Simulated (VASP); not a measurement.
# W8C8F in VASP: single point with PBEsol

Aim: the single point of W8C8F with PBEsol.

Everything below comes from runs of VASP 6.6.1. Logs are shortened: lines on timing, memory, paths and dates and some standing lists are left out, and cuts for length are marked.

**1. The cell of the first run**

The cell holds a slab with vacuum, 17 atoms: a = 5.788 Å, b = 5.788 Å, c = 17.245 Å, α = 90.00°, β = 90.00°, γ = 120.00°.

**2. Single point, PBEsol**

INCAR

```
PREC = Accurate
ENCUT = 520
EDIFF = 1E-6
ISMEAR = 0
SIGMA = 0.15
LREAL = Auto
LASPH = T
NELM = 60
ALGO = Normal
ISIF = 2
LWAVE = F
LCHARG = F
GGA = PS
NBANDS = 90
```

KPOINTS

```
regular mesh
0
Gamma
  4 4 1
```

POSCAR

```
W8C8F
1.0
    5.7877000000      0.0000000000      0.0000000000
   -2.8938500000      5.0122950000      0.0000000000
    0.0000000000      0.0000000000     17.2448500000
W C F
8 8 1
Direct
    0.0000000000      0.0000000000      0.0579883269
   -0.0008954036     -0.0085589535      0.2235101494
   -0.0000000499      0.4999999002      0.0579883269
    0.0021290334      0.4906937840      0.2204072520
    0.5000000000      0.0000000000      0.0579883269
    0.4990644822     -0.0063747246      0.2224711146
    0.4999999501      0.4999999002      0.0579883269
    0.4972906321      0.4914373555      0.2220959301
    0.3313905182      0.1637980207      0.1343047345
    0.3312587198      0.1600791653      0.2875022398
    0.3346616434      0.6657571033      0.1330591452
    0.3303951712      0.6551134760      0.2860809459
    0.8329517845      0.1625706388      0.1336395504
    0.8352500942      0.1600221056      0.2863732651
    0.8331995033      0.6637789675      0.1355398858
    0.8294424460      0.6386018780      0.2950944195
   -0.1712002139      0.5834319409      0.3697892994
```

Potentials or basis: VASP PAW PBE potentials, release 64 (W_sv, C, F).

Run with:

```console
$ cat potpaw_PBE.64/W_sv/POTCAR potpaw_PBE.64/C/POTCAR potpaw_PBE.64/F/POTCAR > POTCAR
$ mpirun -np 1 vasp_std > vasp.out
```

OUTCAR:

```text
PREC = Accurate
   ENCUT = 520
   EDIFF = 1E-6
   ISMEAR = 0
   LREAL = Auto
   LASPH = T
   NELM = 60
   ISIF = 2
   GGA = PS

 ion  position               nearest neighbor table
   1  0.000  0.000  0.058-  13 2.11   9 2.12  15 2.15   2 2.85   7 2.89   3 2.89   5 2.89   5 2.89
                             3 2.89   7 2.89
   2  0.999  0.991  0.224-  14 1.99  10 2.00  16 2.16  15 2.24   9 2.27  13 2.29   1 2.85   4 2.88
                             6 2.89   8 2.89   8 2.90   6 2.90   4 2.91
   3  1.000  0.500  0.058-  11 2.12  15 2.13  13 2.14   4 2.80   5 2.89   1 2.89   7 2.89   7 2.89
                             1 2.89   5 2.89
   4  0.002  0.491  0.220-  12 2.00  14 2.01  16 2.06  13 2.22  11 2.25  15 2.25   3 2.80   8 2.86
                             2 2.88   6 2.89   6 2.89   2 2.91   8 2.92
   5  0.500  0.000  0.058-  11 2.12  13 2.12   9 2.12   6 2.84   3 2.89   7 2.89   1 2.89   1 2.89
                             7 2.89   3 2.89
   6  0.499  0.994  0.222-  14 2.01  10 2.02  12 2.02  11 2.25  13 2.27   9 2.28   5 2.84   8 2.89
                             2 2.89   4 2.89   4 2.89   2 2.90   8 2.90
   7  0.500  0.500  0.058-  11 2.10   9 2.14  15 2.14   8 2.83   1 2.89   5 2.89   3 2.89   3 2.89
                             5 2.89   1 2.89
   8  0.497  0.491  0.222-  12 1.99  10 2.01  16 2.09   9 2.23  15 2.25  11 2.28   7 2.83   4 2.86
                             6 2.89   2 2.89   2 2.90   6 2.90   4 2.92
   9  0.331  0.164  0.134-   1 2.12   5 2.12   7 2.14   8 2.23   2 2.27   6 2.28
  10  0.331  0.160  0.288-   2 2.00   8 2.01   6 2.02
  11  0.335  0.666  0.133-   7 2.10   5 2.12   3 2.12   4 2.25   6 2.25   8 2.28
  12  0.330  0.655  0.286-   8 1.99   4 2.00   6 2.02
  13  0.833  0.163  0.134-   1 2.11   5 2.12   3 2.14   4 2.22   6 2.27   2 2.29
  14  0.835  0.160  0.286-   2 1.99   4 2.01   6 2.01
  15  0.833  0.664  0.136-   3 2.13   7 2.14   1 2.15   2 2.24   8 2.25   4 2.25
  16  0.829  0.639  0.295-  17 1.33   4 2.06   8 2.09   2 2.16
  17  0.829  0.583  0.370-  16 1.33

  LATTYP: Found a hexagonal cell.
 ALAT       =     5.7877000000
 C/A-ratio  =     2.9795687406

  Lattice vectors:

 A1 = (   5.7877000000,   0.0000000000,   0.0000000000)
 A2 = (  -2.8938500000,   5.0122950000,   0.0000000000)
 A3 = (   0.0000000000,   0.0000000000,  17.2448500000)

Analysis of symmetry for initial positions (statically):
=====================================================================
 Subroutine PRICEL returns:
 Original cell was already a primitive cell.

 Routine SETGRP: Setting up the symmetry group for a
 hexagonal supercell.

 Subroutine GETGRP returns: Found  1 space group operations
 (whereof  1 operations were pure point group operations)
 out of a pool of 24 trial point group operations.

The static configuration has the point symmetry C_1 .

Analysis of symmetry for dynamics (positions and initial velocities):
=====================================================================
 Subroutine PRICEL returns:
 Original cell was already a primitive cell.

 Routine SETGRP: Setting up the symmetry group for a
 hexagonal supercell.

 Subroutine GETGRP returns: Found  1 space group operations
 (whereof  1 operations were pure point group operations)
 out of a pool of 24 trial point group operations.

The dynamic configuration has the point symmetry C_1 .

 Subroutine INISYM returns: Found  1 space group operations
 (whereof  1 operations are pure point group operations),
 and found     1 'primitive' translations

----------------------------------------------------------------------------------------

                                     Primitive cell

  volume of cell :     500.2672

  direct lattice vectors                    reciprocal lattice vectors
     5.787700000  0.000000000  0.000000000     0.172780206  0.099754703  0.000000000
    -2.893850000  5.012295000  0.000000000     0.000000000  0.199509406  0.000000000
     0.000000000  0.000000000 17.244850000     0.000000000  0.000000000  0.057988327

  length of vectors
     5.787700000  5.787699801 17.244850000     0.199509400  0.199509406  0.057988327

  position of ions in fractional coordinates (direct lattice)
     0.000000000  0.000000000  0.057988327
     0.999104596  0.991441047  0.223510149
     0.999999950  0.499999900  0.057988327
     0.002129033  0.490693784  0.220407252
     0.500000000  0.000000000  0.057988327
     0.499064482  0.993625275  0.222471115
[... 9 lines left out ...]
     0.829442446  0.638601878  0.295094420
     0.828799786  0.583431941  0.369789299

  ion indices of the primitive-cell ions
   primitive index   ion index
                 1           1
                 2           2
                 3           3
                 4           4
                 5           5
                 6           6
[... 9 lines left out ...]
                16          16
                17          17

----------------------------------------------------------------------------------------

 KPOINTS: regular mesh

Automatic generation of k-mesh.
 Grid dimensions read from file:
 generate k-points for:    4    4    1

 Generating k-lattice:

  Cartesian coordinates                     Fractional coordinates (reciprocal lattice)
     0.043195052  0.024938676  0.000000000     0.250000000  0.000000000  0.000000000
     0.000000000  0.049877352  0.000000000     0.000000000  0.250000000  0.000000000
     0.000000000  0.000000000  0.057988327     0.000000000  0.000000000  1.000000000

  Length of vectors
     0.049877350  0.049877352  0.057988327

  Shift w.r.t. Gamma in fractional coordinates (k-lattice)
     0.000000000  0.000000000  0.000000000

 Subroutine IBZKPT returns following result:
 ===========================================

 Found     10 irreducible k-points:

 Following reciprocal coordinates:
            Coordinates               Weight
  0.000000  0.000000  0.000000      1.000000
  0.250000  0.000000  0.000000      2.000000
  0.000000  0.250000  0.000000      2.000000
 -0.250000  0.250000  0.000000      2.000000
  0.500000  0.000000  0.000000      1.000000
  0.000000  0.500000  0.000000      1.000000
  0.500000  0.500000  0.000000      1.000000
  0.250000  0.250000  0.000000      2.000000
 -0.250000  0.500000  0.000000      2.000000
  0.500000  0.250000  0.000000      2.000000
   k-points           NKPTS =     10   k-points in BZ     NKDIM =     10   number of bands    NBANDS=     90
   number of dos      NEDOS =    301   number of ions     NIONS =     17
   total plane-waves  NPLWV = 294912
   dimension x,y,z NGX =    48 NGY =   48 NGZ =  128
   dimension x,y,z NGXF=    96 NGYF=   96 NGZF=  256
   ions per type =               8   8   1
   NGX,Y,Z   is equivalent  to a cutoff of  13.79, 13.79, 12.34 a.u.
   NGXF,Y,Z  is equivalent  to a cutoff of  27.58, 27.58, 24.68 a.u.
 SYSTEM =  unknown system
   PREC   = accura    normal or accurate (medium, high low for compatibility)
   ISTART =      0    job   : 0-new  1-cont  2-samecut
   ICHARG =      2    charge: 1-file 2-atom 10-const
   ISPIN  =      1    spin polarized calculation?
   LNONCOLLINEAR =      F non collinear calculations
   LSORBIT =      F    spin-orbit coupling
   LASPH  =      T    aspherical Exc in radial PAW
   ENCUT  =  520.0 eV  38.22 Ry    6.18 a.u.  10.76 10.76 32.06*2*pi/ulx,y,z
   NELM   =     60;   NELMIN=  2; NELMDL= -5     # of ELM steps
   EDIFF  = 0.1E-05   stopping-criterion for ELM
   LREAL  =      T    real-space projection
   EDIFFG = 0.1E-04   stopping-criterion for IOM
   NSW    =      0    number of steps for IOM
   IBRION =     -1    ionic relax: 0-MD 1-quasi-New 2-CG
   NFREE  =      0    steps in history (QN), initial steepest desc. (CG)
   ISIF   =      2    stress and relaxation
   ISYM   =      2    0-nonsym 1-usesym 2-fastsym
   POTIM  = 0.5000    time-step for ionic-motion
   TEBEG  =    0.0;   TEEND  =   0.0 temperature during run
   PSTRESS=    0.0 pullay stress
   NELECT =     151.0000    total number of electrons
   NUPDOWN=      -1.0000    fix difference up-down
   EMIN   =  10.00;   EMAX   =-10.00  energy-range for DOS
   EFERMI =   0.00;   METHOD = LEGACY
   ISMEAR =     0;   SIGMA  =   0.15  broadening in eV -4-tet -1-fermi 0-gaus
   EFERMI_NEDOS =   21; number of points for ismear=-14 and -15
   IALGO  =     38    algorithm
   IMIX   =      4    mixing-type and parameters
     AMIX     =   0.40;   BMIX     =  1.00
     AMIX_MAG =   1.60;   BMIX_MAG =  1.00
  volume/ion in A,a.u.               =      29.43       198.59
  Fermi-wavevector in a.u.,A,eV,Ry     =   1.098162  2.075226 16.408083  1.205960
  Thomas-Fermi vector in A             =   2.234535
   LORBIT       =      0    0 simple, 1 ext, 2 COOP (PROOUT), +10 PAW based schemes
   GGA     = PS    functional components
   LHFCALC =     F    Hartree Fock is set to
   AEXX    =    0.0000 exact exchange contribution
   IVDW    =     0    specifies the selected vdW correction
   LEPSILON=     F    determine dielectric tensor
   LRPA    =     F    only Hartree local field effects (RPA)
 non-spin polarized calculation
 Gauss-broadening in eV      SIGMA  =   0.15
  energy-cutoff  :      520.00
  volume of cell :      500.27
 maximum number of plane-waves:     13488
 NGX is ok and might be reduce to    48

 number of electron     150.9999998 magnetization

 Free energy of the ion-electron system (eV)
  ---------------------------------------------------
  ext. energy  EPLUGINS =         0.00000000
  ---------------------------------------------------
  free energy    TOTEN  =      -177.64401974 eV

  energy without entropy =     -177.57606974  energy(sigma->0) =     -177.61004474

 E-fermi :  -0.0880     XC(G=0):  -5.9017

 val. band max:       -0.0970104732   @ k =   0.0000   0.2500   0.0000
 cond. band min:       0.0165681832   @ k =   0.0000   0.5000   0.0000
 fundamental gap:      0.1135786564
 Fermi energy:        -0.0880408486

 k-point     1 :       0.0000    0.0000    0.0000
  band No.  band energies     occupation
      1     -73.8707      2.00000
      2     -73.8175      2.00000
      3     -73.8089      2.00000
      4     -73.8033      2.00000
      5     -73.7822      2.00000
      6     -73.7172      2.00000
[... 79 lines left out ...]
     86       2.9913      0.00000
     87       3.3804      0.00000

 k-point     2 :       0.2500    0.0000    0.0000
  band No.  band energies     occupation
      1     -73.8622      2.00000
      2     -73.8228      2.00000
      3     -73.8088      2.00000
      4     -73.8064      2.00000
      5     -73.7786      2.00000
      6     -73.7190      2.00000
[... 709 lines left out ...]
     86       2.4719      0.00000
     87       2.5778      0.00000

 k-point    10 :       0.5000    0.2500    0.0000
  band No.  band energies     occupation
      1     -73.8486      2.00000
      2     -73.8285      2.00000
      3     -73.8210      2.00000
      4     -73.8022      2.00000
      5     -73.7743      2.00000
      6     -73.7216      2.00000
[... 79 lines left out ...]
     86       2.4468      0.00000
     87       2.6000      0.00000
 [bands above 87 left out]

------------------------ aborting loop because EDIFF is reached ----------------------------------------

  FORCE on cell =-STRESS in cart. coord.  units (eV):
  Direction    XX          YY          ZZ          XY          YZ          ZX
  --------------------------------------------------------------------------------------
  -------------------------------------------------------------------------------------
  Total        3.6453944      1.4499867      2.0984139     -0.4507274      3.7022831     -1.8313967
  in kB       11.6748966      4.6437898      6.7204706     -1.4435191     11.8570910     -5.8653099
  external PRESSURE =       7.6797190 kB  Pullay stress =       0.0000000 kB

 VOLUME and BASIS-vectors are now :
 -----------------------------------------------------------------------------
  energy-cutoff  :      520.00
  volume of cell :      500.27
      direct lattice vectors                 reciprocal lattice vectors
     5.787700000  0.000000000  0.000000000     0.172780206  0.099754703  0.000000000
    -2.893850000  5.012295000  0.000000000     0.000000000  0.199509406  0.000000000
     0.000000000  0.000000000 17.244850000     0.000000000  0.000000000  0.057988327

 POSITION                                       TOTAL-FORCE (eV/Angst)
 -----------------------------------------------------------------------------------
      0.00000      0.00000      1.00000         0.092211     -0.301127      0.100141
      2.91344      4.96940      3.85440         0.022207     -0.052843     -0.077655
      4.34077      2.50615      1.00000        -0.023236     -0.109914     -0.282594
     -1.40767      2.45950      3.80089        -0.016196     -0.030974      0.014700
      2.89385      0.00000      1.00000         0.022303     -0.067005     -0.111228
      0.01303      4.98034      3.83648         0.028181     -0.030942     -0.029437
[... 9 lines left out ...]
      2.95255      3.20086      5.08886        -0.086342      0.225732     -0.414626
      3.10848      2.92433      6.37696        -0.385823      0.679597      0.586776
 -----------------------------------------------------------------------------------
    total drift:                               -0.001256     -0.019817     -0.011540

  FREE ENERGIE OF THE ION-ELECTRON SYSTEM (eV)
  ---------------------------------------------------
  free  energy   TOTEN  =      -177.6440197370 eV

  energy  without entropy=     -177.5760697404  energy(sigma->0) =     -177.61004474
```

Run time: 14 min. Hardware: 1 thread of AMD EPYC 9R45 (Zen 5), shared host; peak memory 0.74 GiB.

Results:

| Item | Value |
| --- | --- |
| Free energy | -177.6440 eV |
| Largest force | 0.977 eV/Å |
| Band gap on the k mesh | zero (an odd number of electrons rules out a gap without spin polarisation) |

Forces on the atoms (eV/Å):
```
W    0.092 -0.301  0.100
W    0.022 -0.053 -0.078
W   -0.023 -0.110 -0.283
W   -0.016 -0.031  0.015
W    0.022 -0.067 -0.111
W    0.028 -0.031 -0.029
W    0.192 -0.126 -0.058
W    0.037 -0.011 -0.040
C    0.024 -0.010 -0.020
C   -0.004 -0.038  0.072
C   -0.004 -0.013  0.023
C    0.026 -0.038  0.130
C    0.000 -0.010 -0.003
C    0.067 -0.039  0.104
C    0.010 -0.027  0.006
C   -0.086  0.226 -0.415
F   -0.386  0.680  0.587
```

Levels at points of the mesh, in eV from the Fermi level:
```csv
k point,band 73,band 74,band 75,band 76,band 77,band 78,band 79,band 80
"(0.00, 0.00, 0.00)",0.33,0.40,0.58,0.58,0.60,1.39,1.46,1.63
"(0.50, 0.00, 0.00)",-0.93,-0.73,-0.33,-0.21,0.18,0.84,1.35,1.53
"(0.00, 0.50, 0.00)",-0.90,-0.75,-0.31,-0.26,0.10,0.95,1.38,1.57
"(0.50, 0.50, 0.00)",-0.95,-0.67,-0.35,-0.14,0.14,0.72,1.34,1.50
```

Caveat: there is no dipole correction, which matters where the two faces differ; the PAW data sets were made with another functional, which shifts forces and pressure a little; spin-orbit coupling is left out, which moves the levels of the heavy elements; an odd number of electrons without spin polarisation forces a metal; a magnetic or distorted state may lie lower.

The gap in the log of VASP goes by the Fermi energy; the results here count the filled bands.